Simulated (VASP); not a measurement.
# Ca2Al2O in VASP: a series of runs, part 2 of 2

VASP 6.6.1.

## 3. Single point, PBE

This run uses another cell than the first one, of 25.87 Å³/atom.

Input file INCAR:

```
SYSTEM = Ca2Al2O
PREC = Accurate ; ENCUT = 520
EDIFF = 1E-6 ; ISMEAR = 0
SIGMA = 0.1 ; LREAL = .FALSE.
LASPH = .TRUE. ; NELM = 80
ALGO = Normal ; ISIF = 2
LWAVE = .FALSE. ; LCHARG = .FALSE.
GGA = PE ; NBANDS = 24
```

Input file KPOINTS:

```
regular mesh
0
G
  8 8 6
  0 0 0
```

Input file POSCAR:

```
Ca2Al2O
1.0
    4.4172856938      0.0000000000      0.0000000000
    0.0000000000      4.4172856938      0.0000000000
    0.0000000000      0.0000000000      6.6283358794
Ca Al O
2 2 1
Direct
    0.5000000000      0.0000000000      0.0000000000
    0.0000000000      0.5000000000      0.0000000000
    0.5000000000      0.0000000000      0.5000000000
    0.0000000000      0.5000000000      0.5000000000
    0.5000000000      0.5000000000      0.0000000000
```

Potentials or basis: VASP PAW PBE potentials, release 64 (Ca_sv, Al, O).

Started as:

```console
$ cat potpaw_PBE.64/Ca_sv/POTCAR potpaw_PBE.64/Al/POTCAR potpaw_PBE.64/O/POTCAR > POTCAR
$ mpirun -np 1 vasp_std > vasp.out
```

OUTCAR:

```text
SYSTEM = Ca2Al2O
   PREC = Accurate
   ENCUT = 520
   EDIFF = 1E-6
   ISMEAR = 0
   LREAL = .FALSE.
   LASPH = .TRUE.
   NELM = 80
   ISIF = 2
   GGA = PE

 ion  position               nearest neighbor table
   1  0.500  0.000  0.000-   5 2.21   5 2.21   2 3.12   2 3.12   2 3.12   2 3.12
   2  0.000  0.500  0.000-   5 2.21   5 2.21   1 3.12   1 3.12   1 3.12   1 3.12
   3  0.500  0.000  0.500-   4 3.12   4 3.12   4 3.12   4 3.12
   4  0.000  0.500  0.500-   3 3.12   3 3.12   3 3.12   3 3.12
   5  0.500  0.500  0.000-   1 2.21   2 2.21   1 2.21   2 2.21

  LATTYP: Found a simple tetragonal cell.
 ALAT       =     4.4172856938
 C/A-ratio  =     1.5005449814

  Lattice vectors:

 A1 = (   4.4172856938,   0.0000000000,   0.0000000000)
 A2 = (   0.0000000000,   4.4172856938,   0.0000000000)
 A3 = (   0.0000000000,   0.0000000000,   6.6283358794)

Analysis of symmetry for initial positions (statically):
=====================================================================
 Subroutine PRICEL returns:
 Original cell was already a primitive cell.

 Routine SETGRP: Setting up the symmetry group for a
 simple tetragonal supercell.

[... 169 lines left out ...]
  free energy    TOTEN  =       -19.04603033 eV

  energy without entropy =      -19.03266113  energy(sigma->0) =      -19.03934573

 E-fermi :   2.8934     XC(G=0):  -8.4685

 val. band max:        2.8849059768   @ k =   0.5000   0.2500   0.3333
 cond. band min:       2.8987648987   @ k =   0.3750   0.1250   0.1667
 fundamental gap:      0.0138589220
 Fermi energy:         2.8934316021

 k-point     1 :       0.0000    0.0000    0.0000
  band No.  band energies     occupation
      1     -38.0001      2.00000
      2     -37.8422      2.00000
      3     -19.3384      2.00000
      4     -19.3384      2.00000
      5     -19.0823      2.00000
      6     -18.9302      2.00000
[... 637 lines left out ...]
     23       6.4918      0.00000
     24       6.7833      0.00000

 [... further k-points ...]
[... 5 lines left out ...]
  --------------------------------------------------------------------------------------
  -------------------------------------------------------------------------------------
  Total        0.2370122      0.2370122      0.0091748      0.0000000     -0.0000000     -0.0000000
  in kB        2.9360661      2.9360661      0.1136562      0.0000000     -0.0000000     -0.0000000
  external PRESSURE =       1.9952628 kB  Pullay stress =       0.0000000 kB

 VOLUME and BASIS-vectors are now :
 -----------------------------------------------------------------------------
  energy-cutoff  :      520.00
  volume of cell :      129.33
      direct lattice vectors                 reciprocal lattice vectors
     4.417285694  0.000000000  0.000000000     0.226383365  0.000000000  0.000000000
     0.000000000  4.417285694  0.000000000     0.000000000  0.226383365  0.000000000
     0.000000000  0.000000000  6.628335879     0.000000000  0.000000000  0.150867430

 POSITION                                       TOTAL-FORCE (eV/Angst)
 -----------------------------------------------------------------------------------
      2.20864      0.00000      0.00000         0.000000      0.000000      0.000000
      0.00000      2.20864      0.00000         0.000000      0.000000      0.000000
      2.20864      0.00000      3.31417         0.000000      0.000000      0.000000
      0.00000      2.20864      3.31417         0.000000      0.000000      0.000000
      2.20864      2.20864      0.00000         0.000000      0.000000      0.000000
 -----------------------------------------------------------------------------------
    total drift:                                0.000000      0.000000     -0.000000

  FREE ENERGIE OF THE ION-ELECTRON SYSTEM (eV)
  ---------------------------------------------------
  free  energy   TOTEN  =       -19.0460303274 eV

  energy  without entropy=      -19.0326611314  energy(sigma->0) =      -19.03934573
```

OSZICAR:

```text
N       E                     dE             d eps       ncg     rms          rms(c)
DAV:   1     0.261936721099E+03    0.26194E+03   -0.14719E+04  2880   0.118E+03
DAV:   2     0.118712610530E+01   -0.26075E+03   -0.24818E+03  3344   0.324E+02
DAV:   3    -0.217416799147E+02   -0.22929E+02   -0.22599E+02  4776   0.806E+01
DAV:   4    -0.230811421861E+02   -0.13395E+01   -0.13304E+01  4472   0.173E+01
DAV:   5    -0.231203777378E+02   -0.39236E-01   -0.39228E-01  4304   0.253E+00    0.105E+01
DAV:   6    -0.192180059083E+02    0.39024E+01   -0.18027E+01  3928   0.211E+01    0.441E+00
DAV:   7    -0.191522660985E+02    0.65740E-01   -0.18814E+00  3800   0.708E+00    0.252E+00
DAV:   8    -0.190502528686E+02    0.10201E+00   -0.34784E-01  3848   0.368E+00    0.590E-01
DAV:   9    -0.190483958621E+02    0.18570E-02   -0.12979E-01  3984   0.183E+00    0.409E-01
DAV:  10    -0.190458611382E+02    0.25347E-02   -0.32745E-02  3720   0.925E-01    0.127E-01
DAV:  11    -0.190460420819E+02   -0.18094E-03   -0.21485E-03  3664   0.290E-01    0.566E-02
DAV:  12    -0.190460290362E+02    0.13046E-04   -0.70731E-04  4024   0.120E-01    0.176E-02
DAV:  13    -0.190460304551E+02   -0.14189E-05   -0.65163E-05  3744   0.485E-02    0.469E-03
DAV:  14    -0.190460308849E+02   -0.42981E-06   -0.10066E-05  3264   0.169E-02    0.508E-03
DAV:  15    -0.190460303274E+02    0.55751E-06   -0.18036E-06  2928   0.764E-03
   1 F= -.19046030E+02 E0= -.19039346E+02  d E =-.133692E-01
```

stdout:

```text
POSCAR found type information on POSCAR CaAlO
 POSCAR found :  3 types and       5 ions
 scaLAPACK will be used
 LDA part: xc-table for (Slater+PW92), standard interpolation
 POSCAR, INCAR and KPOINTS ok, starting setup
 FFT: planning ... GRIDC
 FFT: planning ... GRID_SOFT
 FFT: planning ... GRID
 WAVECAR not read
 entering main loop
```

Wall time 71 s (1 thread of Intel Xeon 6975P-C (Granite Rapids), shared host); peak memory 0.35 GiB.

What came out:

* Free energy: -19.0460 eV
* Pressure: 0.2 GPa
* Band gap on the k mesh: zero (bands 16 and 17 overlap by 0.95 eV)

Levels at points of the mesh, in eV from the Fermi level:
```tsv
k point	band 13	band 14	band 15	band 16	band 17	band 18	band 19	band 20
(0.00, 0.00, 0.00)	-2.58	-1.25	-0.73	-0.63	0.44	0.44	1.60	2.22
(0.50, 0.00, 0.00)	-3.29	-2.85	-0.39	0.20	0.85	1.92	2.21	2.55
(0.50, 0.50, 0.00)	-3.63	-3.49	-2.10	-1.85	0.51	1.05	1.05	2.11
(0.00, 0.00, 0.50)	-2.57	-2.57	-0.27	-0.10	0.13	0.13	1.61	2.06
(0.50, 0.00, 0.50)	-2.85	-2.78	-1.23	-0.55	1.25	1.80	1.87	2.23
(0.50, 0.50, 0.50)	-3.59	-3.59	-2.19	-1.35	0.09	0.09	0.82	2.02
```

## 4. Relaxation of cell and atoms, PBE

Input file INCAR:

```
  PREC = Accurate
  ENCUT = 600
  EDIFF = 1E-7
  ISMEAR = 0
  SIGMA = 0.1
  LREAL = False
  LASPH = True
  NELM = 60
  ALGO = Normal
  ISIF = 3
  LWAVE = False
  LCHARG = False
  GGA = PE
  IBRION = 2
  NSW = 100
  EDIFFG = -0.01
```

Input file KPOINTS:

```
Automatic mesh
0
Gamma
  8 8 6
```

POSCAR: that of step 3 with these lines changed.

```diff
@@ -2,5 +2,5 @@
 1.0
-    4.4172856938      0.0000000000      0.0000000000
-    0.0000000000      4.4172856938      0.0000000000
-    0.0000000000      0.0000000000      6.6283358794
+    4.4334126167      0.0000000000      0.0000000000
+    0.0000000000      4.4334126167      0.0000000000
+    0.0000000000      0.0000000000      6.5526522718
 Ca Al O
```

Started as:

```console
$ cat potpaw_PBE.64/Ca_sv/POTCAR potpaw_PBE.64/Al/POTCAR potpaw_PBE.64/O/POTCAR > POTCAR
$ mpirun -np 1 vasp_std > vasp.out
```

Run time: 3.2 min. Hardware: 1 thread of Intel Xeon 6975P-C (Granite Rapids), shared host; peak memory 0.39 GiB.

It converged, with:

| Item | Value |
| --- | --- |
| Free energy | -19.0490 eV |
| Relaxed volume | 25.97 Å³/atom |
| Relaxed cell | a = 4.425 Å, b = 4.425 Å, c = 6.629 Å, α = 90.00°, β = 90.00°, γ = 90.00° |
| Space group after relaxing (to 0.1 Å) | P4/mmm (No. 123) |
| Energy gained by relaxing | 0.6 meV/atom |
| Ionic steps | 4 |
| Pressure after relaxing | 0.0 GPa |
| Band gap on the k mesh | zero (bands 16 and 17 overlap by 0.95 eV) |

The path:
```
step  energy change (eV)  largest force (eV/Å)  pressure (GPa)  volume (Å³)
   1              0.0000                0.0000            0.05       128.79
   2             -0.0022                0.0000            0.14       128.94
   3             -0.0027                0.0000            0.21       129.06
   4             -0.0032                0.0000            0.00       129.83
```

Final structure:
```
CELL_PARAMETERS angstrom
4.42543 0.00000 0.00000
0.00000 4.42543 0.00000
0.00000 0.00000 6.62947
ATOMIC_POSITIONS crystal
Ca 0.50000 0.00000 0.00000
Ca 0.00000 0.50000 0.00000
Al 0.50000 0.00000 0.50000
Al 0.00000 0.50000 0.50000
O 0.50000 0.50000 0.00000
```

Levels at points of the mesh, in eV from the Fermi level:
```tsv
k point	band 12	band 13	band 14	band 15	band 16	band 17	band 18	band 19	band 20
(0.00, 0.00, 0.00)	-2.58	-2.58	-1.24	-0.73	-0.66	0.44	0.44	1.61	2.22
(0.50, 0.00, 0.00)	-4.04	-3.28	-2.85	-0.38	0.20	0.85	1.91	2.20	2.54
(0.50, 0.50, 0.00)	-3.63	-3.63	-3.47	-2.09	-1.84	0.52	1.05	1.05	2.10
(0.00, 0.00, 0.50)	-2.65	-2.57	-2.57	-0.30	-0.10	0.13	0.13	1.61	2.05
(0.50, 0.00, 0.50)	-4.20	-2.84	-2.77	-1.23	-0.55	1.24	1.79	1.86	2.23
(0.50, 0.50, 0.50)	-3.69	-3.59	-3.59	-2.18	-1.34	0.09	0.09	0.81	2.02
```

## 5. Summary

```tsv
task	cell	k mesh	cutoff (eV)	gap on the mesh (eV)	pressure (GPa)
single point	a = 4.433, b = 4.433, c = 6.553 Å, 5 atoms	4 × 4 × 4	520	none	0.2
single point	a = 4.417, b = 4.417, c = 6.628 Å, 5 atoms	8 × 8 × 6	520	none	0.2
relaxation of cell and atoms	relaxed from a = 4.433, b = 4.433, c = 6.553 Å, 5 atoms	8 × 8 × 6	600	none	0.0
```

Alike in all rows: level PBE; potentials or basis VASP PAW PBE potentials, release 64 (Ca_sv, Al, O); no spin polarisation; smearing gaussian 0.1 eV.

Absolute energies hang on the potentials; compare differences alone.

The gap in the log of VASP goes by the Fermi energy; the results here count the filled bands.